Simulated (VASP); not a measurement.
# BiO (P1) in VASP: single point with PBE

Aim: the single point of BiO with PBE.

Program: VASP 6.6.1. These are calculated values, not measurements. Logs are shortened: lines on timing, memory, paths and dates and some standing lists are left out, and cuts for length are marked.

## (1) The cell of the first run

The typed cell holds 2 atoms: a = 3.884 Å, b = 3.884 Å, c = 3.884 Å, α = 61.99°, β = 61.99°, γ = 61.99°.

## (2) Single point, PBE (atoms moved at random)

Input file INCAR:

```
SYSTEM = BiO
ALGO = Normal
EDIFF = 1E-6
ENCUT = 600
GGA = PE
GGA_COMPAT = .False.
ISIF = 2
ISMEAR = -1
LASPH = .True.
LCHARG = .True.
LELF = .True.
LREAL = .False.
LVHAR = .True.
LWAVE = .False.
NBANDS = 18
NELM = 120
PREC = Accurate
SIGMA = 0.02
```

Input file KPOINTS:

```
k-points
0
Gamma
  4 4 4
  0 0 0
```

Input file POSCAR:

```
BiO
1.0
    1.9998985427      1.1546419620      3.1223286876
   -1.9998985427      1.1546419620      3.1223286876
    0.0000000000     -2.3092839240      3.1223286876
Bi O
1 1
Direct
    0.0069950000      0.0094140000      0.0089590000
    0.2705820000      0.2693080000      0.2618830000
```

Potentials or basis: VASP PAW PBE potentials, release 64 (Bi_d, O).

Launch:

```
> cat potpaw_PBE.64/Bi_d/POTCAR potpaw_PBE.64/O/POTCAR > POTCAR
> mpirun -np 1 vasp_std > vasp.out
```

OUTCAR:

```text
SYSTEM = BiO
   EDIFF = 1E-6
   ENCUT = 600
   GGA = PE
   ISIF = 2
   ISMEAR = -1
   LASPH = .True.
   LREAL = .False.
   NELM = 120
   PREC = Accurate

 ion  position               nearest neighbor table
   1  0.007  0.009  0.009-   2 2.40   2 2.41   2 2.42   2 2.43
   2  0.271  0.269  0.262-   1 2.40   1 2.41   1 2.42   1 2.43

  LATTYP: Found a trigonal (rhomboedric) cell.
 ALAT       =     3.8835201396
 COS(alpha) =     0.4696106438

  Lattice vectors:

 A1 = (   1.9998985427,   1.1546419620,   3.1223286876)
 A2 = (  -1.9998985427,   1.1546419620,   3.1223286876)
 A3 = (   0.0000000000,  -2.3092839240,   3.1223286876)

Analysis of symmetry for initial positions (statically):
=====================================================================
 Subroutine PRICEL returns:
 Original cell was already a primitive cell.

 Routine SETGRP: Setting up the symmetry group for a
 trigonal (rhombohedral) supercell.

 Subroutine GETGRP returns: Found  1 space group operations
 (whereof  1 operations were pure point group operations)
 out of a pool of 12 trial point group operations.

The static configuration has the point symmetry C_1 .

Analysis of symmetry for dynamics (positions and initial velocities):
=====================================================================
 Subroutine PRICEL returns:
 Original cell was already a primitive cell.

 Routine SETGRP: Setting up the symmetry group for a
 trigonal (rhombohedral) supercell.

 Subroutine GETGRP returns: Found  1 space group operations
 (whereof  1 operations were pure point group operations)
 out of a pool of 12 trial point group operations.

The dynamic configuration has the point symmetry C_1 .

 Subroutine INISYM returns: Found  1 space group operations
 (whereof  1 operations are pure point group operations),
 and found     1 'primitive' translations

----------------------------------------------------------------------------------------

                                     Primitive cell

  volume of cell :      43.2599

  direct lattice vectors                    reciprocal lattice vectors
     1.999898543  1.154641962  3.122328688     0.250012683  0.144344890  0.106757925
    -1.999898543  1.154641962  3.122328688    -0.250012683  0.144344890  0.106757925
     0.000000000 -2.309283924  3.122328688     0.000000000 -0.288689779  0.106757925

  length of vectors
     3.883520140  3.883520140  3.883520140     0.307797082  0.307797082  0.307797082

  position of ions in fractional coordinates (direct lattice)
     0.006995000  0.009414000  0.008959000
     0.270582000  0.269308000  0.261883000

  ion indices of the primitive-cell ions
   primitive index   ion index
                 1           1
                 2           2

----------------------------------------------------------------------------------------

 KPOINTS: k-points

Automatic generation of k-mesh.
 Grid dimensions read from file:
 generate k-points for:    4    4    4

 Generating k-lattice:

  Cartesian coordinates                     Fractional coordinates (reciprocal lattice)
     0.062503171  0.036086222  0.026689481     0.250000000  0.000000000  0.000000000
    -0.062503171  0.036086222  0.026689481     0.000000000  0.250000000  0.000000000
     0.000000000 -0.072172445  0.026689481     0.000000000  0.000000000  0.250000000

  Length of vectors
     0.076949270  0.076949270  0.076949270

  Shift w.r.t. Gamma in fractional coordinates (k-lattice)
     0.000000000  0.000000000  0.000000000

 Subroutine IBZKPT returns following result:
 ===========================================

 Found     36 irreducible k-points:

 Following reciprocal coordinates:
            Coordinates               Weight
  0.000000  0.000000  0.000000      1.000000
  0.250000 -0.000000  0.000000      2.000000
 -0.000000  0.250000  0.000000      2.000000
  0.000000  0.000000  0.250000      2.000000
  0.500000 -0.000000  0.000000      1.000000
 -0.000000  0.500000  0.000000      1.000000
[... 16 lines left out ...]
  0.250000  0.250000  0.250000      2.000000
  0.500000  0.250000  0.250000      2.000000
 [... further k-points ...]
   k-points           NKPTS =     36   k-points in BZ     NKDIM =     36   number of bands    NBANDS=     18
   number of dos      NEDOS =    301   number of ions     NIONS =      2
   total plane-waves  NPLWV =  32768
   dimension x,y,z NGX =    32 NGY =   32 NGZ =   32
   dimension x,y,z NGXF=    64 NGYF=   64 NGZF=   64
   ions per type =               1   1
   NGX,Y,Z   is equivalent  to a cutoff of  13.70, 13.70, 13.70 a.u.
   NGXF,Y,Z  is equivalent  to a cutoff of  27.40, 27.40, 27.40 a.u.
 SYSTEM =  BiO
   PREC   = accura    normal or accurate (medium, high low for compatibility)
   ISTART =      0    job   : 0-new  1-cont  2-samecut
   ICHARG =      2    charge: 1-file 2-atom 10-const
   ISPIN  =      1    spin polarized calculation?
   LNONCOLLINEAR =      F non collinear calculations
   LSORBIT =      F    spin-orbit coupling
   LASPH  =      T    aspherical Exc in radial PAW
   ENCUT  =  600.0 eV  44.10 Ry    6.64 a.u.   7.76  7.76  7.76*2*pi/ulx,y,z
   NELM   =    120;   NELMIN=  2; NELMDL= -5     # of ELM steps
   EDIFF  = 0.1E-05   stopping-criterion for ELM
   LREAL  =      F    real-space projection
   EDIFFG = 0.1E-04   stopping-criterion for IOM
   NSW    =      0    number of steps for IOM
   IBRION =     -1    ionic relax: 0-MD 1-quasi-New 2-CG
   NFREE  =      0    steps in history (QN), initial steepest desc. (CG)
   ISIF   =      2    stress and relaxation
   ISYM   =      2    0-nonsym 1-usesym 2-fastsym
   POTIM  = 0.5000    time-step for ionic-motion
   TEBEG  =    0.0;   TEEND  =   0.0 temperature during run
   PSTRESS=    0.0 pullay stress
   NELECT =      21.0000    total number of electrons
   NUPDOWN=      -1.0000    fix difference up-down
   EMIN   =  10.00;   EMAX   =-10.00  energy-range for DOS
   EFERMI =   0.00;   METHOD = LEGACY
   ISMEAR =    -1;   SIGMA  =   0.02  broadening in eV -4-tet -1-fermi 0-gaus
   EFERMI_NEDOS =   21; number of points for ismear=-14 and -15
   IALGO  =     38    algorithm
   IMIX   =      4    mixing-type and parameters
     AMIX     =   0.40;   BMIX     =  1.00
     AMIX_MAG =   1.60;   BMIX_MAG =  1.00
  volume/ion in A,a.u.               =      21.63       145.97
  Fermi-wavevector in a.u.,A,eV,Ry     =   1.286628  2.431374 22.523229  1.655411
  Thomas-Fermi vector in A             =   2.418691
   LORBIT       =      0    0 simple, 1 ext, 2 COOP (PROOUT), +10 PAW based schemes
   GGA     = PE    functional components
   LHFCALC =     F    Hartree Fock is set to
   AEXX    =    0.0000 exact exchange contribution
   IVDW    =     0    specifies the selected vdW correction
   LEPSILON=     F    determine dielectric tensor
   LRPA    =     F    only Hartree local field effects (RPA)
 non-spin polarized calculation
  energy-cutoff  :      600.00
  volume of cell :       43.26
 maximum number of plane-waves:      1458
 NGX is ok and might be reduce to    32
   NGX = 15   NGY = 15   NGZ = 15

 number of electron      20.9999997 magnetization

 Free energy of the ion-electron system (eV)
  ---------------------------------------------------
  ext. energy  EPLUGINS =         0.00000000
  ---------------------------------------------------
  free energy    TOTEN  =        -9.89880160 eV

  energy without entropy =       -9.89701361  energy(sigma->0) =       -9.89790761

 E-fermi :   6.3758     XC(G=0):  -9.7678

 val. band max:        6.3446094393   @ k =  -0.2500   0.2500   0.2500
 cond. band min:       6.7462675174   @ k =   0.2500  -0.2500   0.5000
 fundamental gap:      0.4016580780
 Fermi energy:         6.3758334357

 k-point     1 :       0.0000    0.0000    0.0000
  band No.  band energies     occupation
      1     -17.1898      2.00000
      2     -17.1885      2.00000
      3     -17.1738      2.00000
      4     -17.1525      2.00000
      5     -17.1520      2.00000
      6     -12.9906      2.00000
[... 10 lines left out ...]
     17      17.0430      0.00000
     18      18.6072      0.00000

 k-point     2 :       0.2500   -0.0000    0.0000
  band No.  band energies     occupation
      1     -17.2216      2.00000
      2     -17.1806      2.00000
      3     -17.1682      2.00000
      4     -17.1470      2.00000
      5     -17.1413      2.00000
      6     -12.6663      2.00000
[... 10 lines left out ...]
     17      16.7555      0.00000
     18      20.2600      0.00000

 k-point     3 :      -0.0000    0.2500    0.0000
  band No.  band energies     occupation
      1     -17.2210      2.00000
      2     -17.1807      2.00000
      3     -17.1680      2.00000
      4     -17.1473      2.00000
      5     -17.1418      2.00000
      6     -12.6698      2.00000
[... 10 lines left out ...]
     17      16.7549      0.00000
     18      20.2407      0.00000

 k-point     4 :       0.0000    0.0000    0.2500
  band No.  band energies     occupation
      1     -17.2197      2.00000
      2     -17.1811      2.00000
      3     -17.1679      2.00000
      4     -17.1475      2.00000
      5     -17.1427      2.00000
      6     -12.6761      2.00000
[... 375 lines left out ...]
      4     -17.1186      2.00000
      5     -17.1177      2.00000
      6     -12.0743      2.00000
[... 10 lines left out ...]
     17      20.7542      0.00000
     18      20.7934      0.00000

 k-point    23 :       0.2500    0.2500    0.2500
  band No.  band energies     occupation
      1     -17.2176      2.00000
      2     -17.1769      2.00000
      3     -17.1754      2.00000
      4     -17.1459      2.00000
      5     -17.1450      2.00000
      6     -12.6447      2.00000
[... 10 lines left out ...]
     17      16.9181      0.00000
     18      20.2289      0.00000

 k-point    24 :       0.5000    0.2500    0.2500
  band No.  band energies     occupation
      1     -17.2514      2.00000
      2     -17.1707      2.00000
      3     -17.1584      2.00000
      4     -17.1496      2.00000
      5     -17.1312      2.00000
      6     -12.2886      2.00000
[... 10 lines left out ...]
     17      18.6106      0.00000
     18      20.2944      0.00000

 [... further k-points ...]

------------------------ aborting loop because EDIFF is reached ----------------------------------------

  FORCE on cell =-STRESS in cart. coord.  units (eV):
  Direction    XX          YY          ZZ          XY          YZ          ZX
  --------------------------------------------------------------------------------------
  -------------------------------------------------------------------------------------
  Total        0.1609863      0.0789193      0.1636665      0.0160478      0.0324743      0.0109885
  in kB        5.9623088      2.9228656      6.0615721      0.5943464      1.2027231      0.4069719
  external PRESSURE =       4.9822488 kB  Pullay stress =       0.0000000 kB

 VOLUME and BASIS-vectors are now :
 -----------------------------------------------------------------------------
  energy-cutoff  :      600.00
  volume of cell :       43.26
      direct lattice vectors                 reciprocal lattice vectors
     1.999898543  1.154641962  3.122328688     0.250012683  0.144344890  0.106757925
    -1.999898543  1.154641962  3.122328688    -0.250012683  0.144344890  0.106757925
     0.000000000 -2.309283924  3.122328688     0.000000000 -0.288689779  0.106757925

 POSITION                                       TOTAL-FORCE (eV/Angst)
 -----------------------------------------------------------------------------------
     -0.00484     -0.00174      0.07921         0.014976      0.038694      0.024987
      0.00255      0.01862      2.50340        -0.014976     -0.038694     -0.024987
 -----------------------------------------------------------------------------------
    total drift:                               -0.000141     -0.000209      0.000681

  FREE ENERGIE OF THE ION-ELECTRON SYSTEM (eV)
  ---------------------------------------------------
  free  energy   TOTEN  =        -9.8988015998 eV

  energy  without entropy=       -9.8970136123  energy(sigma->0) =       -9.89790761
```

It took 58 s on 1 thread of AMD EPYC 7R13, shared host; peak memory 0.16 GiB.

What came out:

```yaml
Free_energy: -9.8988 eV
Pressure: 0.5 GPa
Largest_force: 0.048 eV/Å
Band_gap_on_the_k_mesh: zero (an odd number of electrons rules out a gap without spin polarisation)
```

Forces in eV/Å, atoms in the order of the input:
```
Bi   0.015  0.039  0.025
O   -0.015 -0.039 -0.025
```

Stress tensor (GPa, compression positive):
```
0.60 0.06 0.04
0.06 0.29 0.12
0.04 0.12 0.61
```

Caveat: the k points lie up to 0.48 Å⁻¹ apart, too coarse for converged energies and pressures of a metal; the cell differs from its parent crystal (atoms moved at random); spin-orbit coupling is left out, which moves the levels of the heavy elements; an odd number of electrons without spin polarisation forces a metal; a magnetic or distorted state may lie lower.
